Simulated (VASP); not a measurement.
# Au (I4/mmm) in VASP: further runs

Runs on Au. Level: r2SCAN. Tasks: single point.

All numbers are computed with VASP 6.6.1; they aren't measurements. Logs are shortened: lines on timing, memory, paths and dates and some standing lists are left out, and cuts for length are marked.

## (1) The cell of the first run

The structure is tetragonal, space group I4/mmm (No. 139). The conventional cell has a = 3.210 Å, b = 3.210 Å, c = 3.315 Å, α = 90.00°, β = 90.00°, γ = 90.00°. Within 3.7 Å of Au (site symmetry 4/mmm) lie 14 Au at 2.81 to 3.31 Å.

## (2) Single point, r2SCAN (biaxial strain in the a-b plane: -2.0 %)

Contents of POSCAR:

```
Au
1.0
    3.2098684447      0.0000000000      0.0000000000
    0.0000000000      3.2098684447      0.0000000000
    0.0000000000      0.0000000000      3.3146804755
Au
2
Direct
    0.0000000000      0.0000000000      0.0000000000
    0.5000000000      0.5000000000      0.5000000000
```

Contents of INCAR.step1:

```
ALGO = Normal
EDIFF = 1E-4
ENCUT = 520
GGA = PE
ISMEAR = 0
LASPH = True
LCHARG = False
LREAL = False
LWAVE = True
NBANDS = 18
NELM = 80
PREC = Accurate
SIGMA = 0.1
```

Contents of INCAR.step2:

```
ALGO = Normal
EDIFF = 1E-6
ENCUT = 520
ISIF = 2
ISMEAR = 0
ISTART = 1
LASPH = True
LCHARG = False
LMIXTAU = True
LREAL = False
LWAVE = False
METAGGA = R2SCAN
NBANDS = 18
NELM = 80
PREC = Accurate
SIGMA = 0.1
```

Contents of KPOINTS:

```
k-points
0
Gamma
  16 16 16
```

Potentials or basis: VASP PAW PBE potentials, release 64 (Au).

Command:

```sh
cat potpaw_PBE.64/Au/POTCAR > POTCAR
cp INCAR.step1 INCAR
mpirun -np 1 vasp_std > vasp.out
cp INCAR.step2 INCAR
mpirun -np 1 vasp_std > vasp.out
```

OUTCAR:

```text
EDIFF = 1E-6
   ENCUT = 520
   ISIF = 2
   ISMEAR = 0
   ISTART = 1
   LASPH = True
   LREAL = False
   METAGGA = R2SCAN
   NELM = 80
   PREC = Accurate

 ion  position               nearest neighbor table
   1  0.000  0.000  0.000-   2 2.81   2 2.81   2 2.81   2 2.81   2 2.81   2 2.81   2 2.81   2 2.81

   2  0.500  0.500  0.500-   1 2.81   1 2.81   1 2.81   1 2.81   1 2.81   1 2.81   1 2.81   1 2.81

  LATTYP: Found a simple tetragonal cell.
 ALAT       =     3.2098684447
 C/A-ratio  =     1.0326530612

  Lattice vectors:

 A1 = (   3.2098684447,   0.0000000000,   0.0000000000)
 A2 = (   0.0000000000,   3.2098684447,   0.0000000000)
 A3 = (   0.0000000000,   0.0000000000,   3.3146804755)

Analysis of symmetry for initial positions (statically):
=====================================================================
 Subroutine PRICEL returns following result:

  LATTYP: Found a body centered tetragonal cell.
 ALAT       =     3.2098684447
 C/A-ratio  =     1.0326530612

  Lattice vectors:

 A1 = (  -1.6049342224,  -1.6049342224,  -1.6573402377)
 A2 = (   1.6049342224,   1.6049342224,  -1.6573402378)
 A3 = (   1.6049342224,  -1.6049342224,   1.6573402377)

   2 primitive cells build up your supercell.

 Routine SETGRP: Setting up the symmetry group for a
 simple tetragonal supercell.

 Subroutine GETGRP returns: Found 16 space group operations
 (whereof 16 operations were pure point group operations)
 out of a pool of 16 trial point group operations.

The static configuration has the point symmetry D_4h.

Analysis of symmetry for dynamics (positions and initial velocities):
=====================================================================
 Subroutine PRICEL returns following result:

  LATTYP: Found a body centered tetragonal cell.
 ALAT       =     3.2098684447
 C/A-ratio  =     1.0326530612

  Lattice vectors:

 A1 = (  -1.6049342224,  -1.6049342224,  -1.6573402377)
 A2 = (   1.6049342224,   1.6049342224,  -1.6573402378)
 A3 = (   1.6049342224,  -1.6049342224,   1.6573402377)

   2 primitive cells build up your supercell.

 Routine SETGRP: Setting up the symmetry group for a
 simple tetragonal supercell.

 Subroutine GETGRP returns: Found 16 space group operations
 (whereof 16 operations were pure point group operations)
 out of a pool of 16 trial point group operations.

The dynamic configuration has the point symmetry D_4h.

[... 86 lines left out ...]
 SYSTEM =  unknown system
   PREC   = accura    normal or accurate (medium, high low for compatibility)
   ISTART =      1    job   : 0-new  1-cont  2-samecut
   ICHARG =      0    charge: 1-file 2-atom 10-const
   ISPIN  =      1    spin polarized calculation?
   LNONCOLLINEAR =      F non collinear calculations
   LSORBIT =      F    spin-orbit coupling
   LASPH  =      T    aspherical Exc in radial PAW
   ENCUT  =  520.0 eV  38.22 Ry    6.18 a.u.   5.97  5.97  6.16*2*pi/ulx,y,z
   NELM   =     80;   NELMIN=  2; NELMDL=  0     # of ELM steps
   EDIFF  = 0.1E-05   stopping-criterion for ELM
   LREAL  =      F    real-space projection
   EDIFFG = 0.1E-04   stopping-criterion for IOM
   NSW    =      0    number of steps for IOM
   IBRION =     -1    ionic relax: 0-MD 1-quasi-New 2-CG
   NFREE  =      0    steps in history (QN), initial steepest desc. (CG)
   ISIF   =      2    stress and relaxation
   ISYM   =      2    0-nonsym 1-usesym 2-fastsym
   POTIM  = 0.5000    time-step for ionic-motion
   TEBEG  =    0.0;   TEEND  =   0.0 temperature during run
   PSTRESS=    0.0 pullay stress
   NELECT =      22.0000    total number of electrons
   NUPDOWN=      -1.0000    fix difference up-down
   EMIN   =  10.00;   EMAX   =-10.00  energy-range for DOS
   EFERMI =   0.00;   METHOD = LEGACY
   ISMEAR =     0;   SIGMA  =   0.10  broadening in eV -4-tet -1-fermi 0-gaus
   EFERMI_NEDOS =   21; number of points for ismear=-14 and -15
   IALGO  =     38    algorithm
   IMIX   =      4    mixing-type and parameters
     AMIX     =   0.40;   BMIX     =  1.00
     AMIX_MAG =   1.60;   BMIX_MAG =  1.00
  volume/ion in A,a.u.               =      17.08       115.23
  Fermi-wavevector in a.u.,A,eV,Ry     =   1.413873  2.671832 27.198541  1.999036
  Thomas-Fermi vector in A             =   2.535473
   LORBIT       =      0    0 simple, 1 ext, 2 COOP (PROOUT), +10 PAW based schemes
   METAGGA = R2SCAN    functional components
   LHFCALC =     F    Hartree Fock is set to
   AEXX    =    0.0000 exact exchange contribution
   IVDW    =     0    specifies the selected vdW correction
   LEPSILON=     F    determine dielectric tensor
   LRPA    =     F    only Hartree local field effects (RPA)
 non-spin polarized calculation
 Gauss-broadening in eV      SIGMA  =   0.10
  energy-cutoff  :      520.00
  volume of cell :       34.15
 maximum number of plane-waves:       940
 NGX is ok and might be reduce to    24

 number of electron      22.0000006 magnetization

 Free energy of the ion-electron system (eV)
  ---------------------------------------------------
  ext. energy  EPLUGINS =         0.00000000
  ---------------------------------------------------
  free energy    TOTEN  =      -101.13394976 eV

  energy without entropy =     -101.13203959  energy(sigma->0) =     -101.13299467

 E-fermi :   9.3154     XC(G=0): -13.6098

 val. band max:        9.3147978566   @ k =   0.5000   0.0625   0.5000
 cond. band min:       9.3343489595   @ k =   0.3750   0.0000   0.1250
 fundamental gap:      0.0195511029
 Fermi energy:         9.3153894929

 k-point     1 :       0.0000    0.0000    0.0000
  band No.  band energies     occupation
      1      -0.7592      2.00000
      2       2.1797      2.00000
      3       2.1954      2.00000
      4       4.1009      2.00000
      5       4.1009      2.00000
      6       4.3110      2.00000
[... 481 lines left out ...]
      5       4.1831      2.00000
      6       4.1831      2.00000
[... 10 lines left out ...]
     17      23.8195      0.00000
     18      23.8195      0.00000

 [... further k-points ...]
[... 5 lines left out ...]
  --------------------------------------------------------------------------------------
  -------------------------------------------------------------------------------------
  Total        1.1627467      1.1627467      1.1354734      0.0000000     -0.0000000      0.0000000
  in kB       54.5480928     54.5480928     53.2686170      0.0000000     -0.0000000      0.0000000
  external PRESSURE =      54.1216009 kB  Pullay stress =       0.0000000 kB

 VOLUME and BASIS-vectors are now :
 -----------------------------------------------------------------------------
  energy-cutoff  :      520.00
  volume of cell :       34.15
      direct lattice vectors                 reciprocal lattice vectors
     3.209868445  0.000000000  0.000000000     0.311539248  0.000000000  0.000000000
     0.000000000  3.209868445  0.000000000     0.000000000  0.311539248  0.000000000
     0.000000000  0.000000000  3.314680475     0.000000000  0.000000000  0.301688204

 POSITION                                       TOTAL-FORCE (eV/Angst)
 -----------------------------------------------------------------------------------
      0.00000      0.00000      0.00000         0.000000     -0.000000      0.000000
      1.60493      1.60493      1.65734        -0.000000      0.000000     -0.000000
 -----------------------------------------------------------------------------------
    total drift:                                0.000000      0.000000     -0.000000

  FREE ENERGIE OF THE ION-ELECTRON SYSTEM (eV)
  ---------------------------------------------------
  free  energy   TOTEN  =      -101.1339497552 eV

  energy  without entropy=     -101.1320395917  energy(sigma->0) =     -101.13299467
```

OUTCAR.step1:

```text
EDIFF = 1E-4
   ENCUT = 520
   GGA = PE
   ISMEAR = 0
   LASPH = True
[... 747 lines left out ...]
 -----------------------------------------------------------------------------------
      0.00000      0.00000      0.00000         0.000000     -0.000000      0.000000
      1.60493      1.60493      1.65734        -0.000000      0.000000     -0.000000
 -----------------------------------------------------------------------------------
    total drift:                                0.000000      0.000000     -0.000000

  FREE ENERGIE OF THE ION-ELECTRON SYSTEM (eV)
  ---------------------------------------------------
  free  energy   TOTEN  =        -6.3562819138 eV

  energy  without entropy=       -6.3541484409  energy(sigma->0) =       -6.35521518
```

OSZICAR.step1:

```text
N       E                     dE             d eps       ncg     rms          rms(c)
DAV:   1     0.124429281406E+03    0.12443E+03   -0.11610E+04 14956   0.117E+03
DAV:   2    -0.477653851022E+01   -0.12921E+03   -0.12317E+03 15542   0.261E+02
DAV:   3    -0.689909387986E+01   -0.21226E+01   -0.21117E+01 16668   0.337E+01
DAV:   4    -0.690864842031E+01   -0.95545E-02   -0.95536E-02 15948   0.243E+00
DAV:   5    -0.690873479059E+01   -0.86370E-04   -0.86368E-04 16040   0.242E-01    0.128E+01
DAV:   6    -0.639881655306E+01    0.50992E+00   -0.98604E-01 14952   0.888E+00    0.820E+00
DAV:   7    -0.636069062634E+01    0.38126E-01   -0.10137E-01 15918   0.284E+00    0.369E+00
DAV:   8    -0.635630651372E+01    0.43841E-02   -0.58174E-03 15668   0.595E-01    0.353E-01
DAV:   9    -0.635628191378E+01    0.24600E-04   -0.25585E-05  9372   0.429E-02
   1 F= -.63562819E+01 E0= -.63552152E+01  d E =-.213347E-02
```

Wall time 4.7 min (1 thread of AMD EPYC 9R45 (Zen 5), shared host); peak memory 0.28 GiB.

What came out:

```yaml
Free_energy: -101.1339 eV
Pressure: 5.4 GPa
Band_gap_on_the_k_mesh: zero (bands 11 and 12 overlap by 5.69 eV)
```

Levels at points of the mesh, in eV from the Fermi level:
```tsv
k point	band 8	band 9	band 10	band 11	band 12	band 13	band 14	band 15
(0.00, 0.00, 0.00)	-3.06	-2.00	-1.93	-1.93	6.01	6.97	6.97	10.07
(0.50, 0.00, 0.00)	-4.43	-3.70	-3.70	-1.97	-1.97	13.11	13.11	13.97
(0.50, 0.50, 0.00)	-2.90	-1.53	-1.53	-0.35	-0.35	3.87	3.87	12.79
(0.00, 0.00, 0.50)	-4.40	-3.62	-3.62	-2.38	-2.38	13.64	13.64	14.47
(0.50, 0.00, 0.50)	-2.98	-1.58	-1.58	-0.54	-0.54	3.59	3.59	13.25
(0.50, 0.50, 0.50)	-3.01	-2.86	-2.86	3.04	3.04	7.48	7.48	7.48
```

Caveat: the cell differs from its parent crystal (biaxial strain in the a-b plane: -2.0 %); the cell stands under pressure; the PAW data sets were made with another functional, which shifts forces and pressure a little; spin-orbit coupling is left out, which moves the levels of the heavy elements.

## (3) Single point, r2SCAN (biaxial strain in the a-b plane: +2.0 %, then relaxed in part)

Contents of POSCAR:

```
Au
1.0
    3.3408834832      0.0000000000      0.0000000000
    0.0000000000      3.3408834832      0.0000000000
    0.0000000000      0.0000000000      3.1461410965
Au
2
Direct
    0.0000000000      0.0000000000      0.0000000000
    0.5000000000      0.5000000000      0.5000000000
```

Contents of INCAR.step1:

```
SYSTEM = Au
PREC = Accurate
ENCUT = 520
ISMEAR = 0
SIGMA = 0.1
LREAL = .FALSE.
LASPH = .TRUE.
NELM = 60
NBANDS = 18
GGA = PE
ALGO = Normal
EDIFF = 1E-4
LWAVE = .TRUE.
LCHARG = .FALSE.
```

Contents of INCAR.step2:

```
SYSTEM = Au
PREC = Accurate
ENCUT = 520
EDIFF = 1E-6
ISMEAR = 0
SIGMA = 0.1
LREAL = .FALSE.
LASPH = .TRUE.
NELM = 60
ALGO = Normal
ISIF = 2
LWAVE = .FALSE.
LCHARG = .TRUE.
METAGGA = R2SCAN
LMIXTAU = .TRUE.
LELF = .TRUE.
LVHAR = .TRUE.
NBANDS = 18
ISTART = 1
```

Contents of KPOINTS:

```
regular mesh
0
G
  16 16 16
  0 0 0
```

Potentials or basis: VASP PAW PBE potentials, release 64 (Au).

Command:

```sh
cat potpaw_PBE.64/Au/POTCAR > POTCAR
cp INCAR.step1 INCAR
mpirun -np 1 vasp_std > vasp.out
cp INCAR.step2 INCAR
mpirun -np 1 vasp_std > vasp.out
```

Run time: 6.2 min. Hardware: 1 thread of AMD EPYC 9R45 (Zen 5), shared host; peak memory 0.29 GiB.

The run converged. Its results:

```yaml
Free_energy: -101.1547 eV
Pressure: 0.7 GPa
Band_gap_on_the_k_mesh: zero (bands 11 and 12 overlap by 5.54 eV)
```

Stress tensor (GPa, compression positive):
```
0.85 0.00 0.00
0.00 0.85 0.00
0.00 0.00 0.27
```

Levels at points of the mesh, in eV from the Fermi level:
| k point | band 7 | band 8 | band 9 | band 10 | band 11 | band 12 | band 13 | band 14 | band 15 | band 16 |
| --- | --- | --- | --- | --- | --- | --- | --- | --- | --- | --- |
| (0.00, 0.00, 0.00) | -3.42 | -2.95 | -2.04 | -2.04 | -1.90 | 5.98 | 5.98 | 7.80 | 9.57 | 15.73 |
| (0.50, 0.00, 0.00) | -4.17 | -4.17 | -3.57 | -3.57 | -2.37 | -2.37 | 13.18 | 13.18 | 13.34 | 13.34 |
| (0.50, 0.50, 0.00) | -3.11 | -3.11 | -1.68 | -1.68 | -0.62 | -0.62 | 3.12 | 3.12 | 13.64 | 13.64 |
| (0.00, 0.00, 0.50) | -4.53 | -4.53 | -3.72 | -3.72 | -1.61 | -1.61 | 12.51 | 12.51 | 14.00 | 14.00 |
| (0.50, 0.00, 0.50) | -2.75 | -2.75 | -1.61 | -1.61 | -0.27 | -0.27 | 3.65 | 3.65 | 12.74 | 12.74 |
| (0.50, 0.50, 0.50) | -3.05 | -3.05 | -2.82 | -2.82 | 2.95 | 2.95 | 7.03 | 7.03 | 7.60 | 7.60 |

Caveat: the cell differs from its parent crystal (biaxial strain in the a-b plane: +2.0 %, then relaxed in part); the PAW data sets were made with another functional, which shifts forces and pressure a little; spin-orbit coupling is left out, which moves the levels of the heavy elements.

The gap in the log of VASP goes by the Fermi energy; the results here count the filled bands.